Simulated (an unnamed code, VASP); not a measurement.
In2P: VASP beside the unnamed code

```
In P
1.0
    -4.32952    4.32952    2.08817
     4.32952   -4.32952    2.08817
     4.32952    4.32952   -2.08817
In P
4 2
Direct
  0.37500 0.62500 0.75000
  0.37500 0.12500 0.75000
  0.37500 0.62500 0.25000
  0.87500 0.62500 0.25000
  0.00000 0.00000 0.00000
  0.75000 0.25000 0.50000
```

Alike in both runs: functional PBE; k mesh 10 × 10 × 10; occupations gaussian, width 0.1 eV; no spin polarisation.

The unnamed code relaxed the structure, and its values are those at the end. VASP's run is a single point on that final structure, the one shown.

|  | VASP | unnamed code |
| --- | --- | --- |
| version | VASP 6.6.1 | unnamed code |
| potentials or method | VASP PAW PBE potentials, release 64 (In_d, P) | scalar-relativistic, plane waves, PAW |
| plane-wave cutoff (eV) | 520 | 420 |
| valence electrons in the cell | 62 | 62 |

```csv
,VASP,unnamed code,unnamed code less VASP
gap on the k mesh at the Fermi level (eV),none,none,-
pressure (GPa),0.0,0.0,+0.04
```

A gap of «none» marks a metal or a gap that the smearing closes.

Cost of the runs:

|  | VASP | unnamed code |
| --- | --- | --- |
| wall time | not given | 172 s |
| run on | 1 core | 1 thread |
| processor | AMD EPYC 7R13 | Intel Xeon Platinum 8488C (Sapphire Rapids) |
| launch command | `mpirun -np 1 vasp_std > vasp.out` | `dft run input.yaml --threads 1 --pin off --max-ram 2560MiB --backend cpu --events-out ev --progress --plain --runs-dir out` |

Each run was timed once on a shared host, so it is rough. The unnamed code's time covers its whole relaxation, of 7 steps. The unnamed code was a development build. These times show the scale of the cost.
